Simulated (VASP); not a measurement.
Write the native input for VASP 6.6.1 that does the following.

```yaml
Task: single point
Functional: PBEsol
Dispersion: D3(BJ)
Potentials_or_basis: VASP PAW PBE potentials, release 64 (O, Zr_sv, C)
Cutoff: 520 eV
k_mesh: 12 × 12 × 1
Occupations: gaussian, width 0.04 eV
Spin: no spin polarisation
Dipole_correction: yes
Further_INCAR_settings: ALGO = Normal; EDIFF = 1e-06; NBANDS = 28; NELMDL = -8
```

The structure of Zr2CO2 lies in POSCAR:

```
Zr2CO2
1.0
    3.2526156869      0.0000000000      0.0000000000
   -1.6263078435      2.8168478136      0.0000000000
    0.0000000000      0.0000000000     26.1600000000
O Zr C
2 2 1
Direct
    0.6666666667      0.3333333333      0.5364529398
    0.3333333333      0.6666666667      0.7128967191
    0.3333333333      0.6666666667      0.5715736055
    0.6666666667      0.3333333333      0.6775619679
    0.0000000000      0.0000000000      0.6245488980
```

The input as run:

INCAR

```
PREC = Accurate
ENCUT = 520
EDIFF = 1E-6
ISMEAR = 0
SIGMA = 0.04
LREAL = F
LASPH = T
NELM = 120
ALGO = Normal
ISIF = 2
LWAVE = F
LCHARG = F
LDIPOL = T
IDIPOL = 3
DIPOL = 0.5 0.5 0.625
GGA = PS
IVDW = 12
NBANDS = 28
GGA_COMPAT = F
NELMDL = -8
```

KPOINTS

```
Automatic mesh
0
Gamma
  12 12 1
```

Potentials or basis: VASP PAW PBE potentials, release 64 (O, Zr_sv, C).

Launch:

```bash
$ cat potpaw_PBE.64/O/POTCAR potpaw_PBE.64/Zr_sv/POTCAR potpaw_PBE.64/C/POTCAR > POTCAR
$ mpirun -np 1 vasp_std > vasp.out
```

Results of the run:

* Largest force: 0.118 eV/Å
* Band gap on the k mesh: 0.88 eV (least direct gap 1.87 eV)
* Dispersion energy per atom: -0.186 eV

Caveat: the PAW data sets were made with another functional, which shifts forces and pressure a little.

Wall time 5.2 min on 1 thread of Intel Xeon 8481C, on a shared host, peak memory 0.39 GiB.
